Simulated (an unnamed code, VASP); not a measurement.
## Two plane-wave programs on LaIn

File INCAR:

```
ALGO = Normal
EDIFF = 1E-8
ENCUT = 520
ISIF = 2
ISMEAR = -1
LASPH = T
LCHARG = F
LEFG = T
LREAL = F
LWAVE = F
NBANDS = 19
NELM = 60
PREC = Accurate
SIGMA = 0.05
```

The input KPOINTS:

```
k-points
0
Gamma
  9 9 9
```

The input POSCAR:

```
LaIn
1.0
    3.9540772400      0.0000000000      0.0000000000
    0.0000000000      3.9540772400      0.0000000000
    0.0000000000      0.0000000000      3.9540772400
La In
1 1
Direct
    0.5000000000      0.5000000000      0.5000000000
    0.0000000000      0.0000000000      0.0000000000
```

Input for the unnamed code:

```yaml
crystal:
  lattice:
    - [3.95407724, 0.0, 0.0]
    - [0.0, 3.95407724, 0.0]
    - [0.0, 0.0, 3.95407724]
  atoms:
    - { symbol: La, position: [0.5, 0.5, 0.5] }
    - { symbol: In, position: [0.0, 0.0, 0.0] }
kpoints:
  mp_grid: { grid: [9, 9, 9] }
  band_path:
    path:
      - [0.0, 0.0, 0.0]
      - [0.0, 0.5, 0.0]
      - [0.5, 0.5, 0.0]
      - [0.0, 0.0, 0.0]
      - [0.5, 0.5, 0.5]
      - [0.0, 0.5, 0.0]
      - [0.5, 0.5, 0.5]
      - [0.5, 0.5, 0.0]
    npoints: 6
scf:
  occupations: { method: fermi_dirac, width: 0.05 }
hamiltonian:
  xc: lda
  pseudopotentials: { kind: paw }
output:
  forces: true
  stress: true
  eigenvalues: true
  efg: { contact_densities: true }
  populations: true
```

Change from the starting cell: volume scaled by 1, PAW files.

Alike in both runs: task electric field gradients; functional LDA; k mesh 9 × 9 × 9; occupations fermi-dirac, width 0.05 eV; no spin polarisation.

|  | VASP | unnamed code |
| --- | --- | --- |
| version | VASP 6.6.1 | unnamed code |
| potentials or method | VASP PAW LDA potentials, release 64 (La, In_d) | PAW with the unnamed code's default frozen-core files, scalar-relativistic |
| plane-wave cutoff (eV) | 520 | 420 |
| valence electrons in the cell | 24 | 24 |

|  | VASP | unnamed code | unnamed code less VASP |
| --- | --- | --- | --- |
| pressure (GPa) | -3.8 | -3.8 | +0.01 |

LDA's correlation is that of Perdew and Zunger in VASP and of Perdew and Wang (1992) in the unnamed code.

Spin-orbit coupling is off throughout.

Time and hardware:

|  | unnamed code | VASP |
| --- | --- | --- |
| wall time | 3.5 s | not given |
| run on | 1 thread | 1 core |
| processor | AMD EPYC 9R14 (Zen 4) | Intel Xeon Platinum 8488C (Sapphire Rapids) |
| launch command | `dft run input.yaml --threads 1 --pin off --max-ram 2048MiB --backend cpu --events-out ev --progress --plain --runs-dir out` | `mpirun -np 1 vasp_std > vasp.out` |

Each time is that of a single run on a host shared with other jobs, which can slow it. A time includes anything else that the run computed. The unnamed code was a development build.
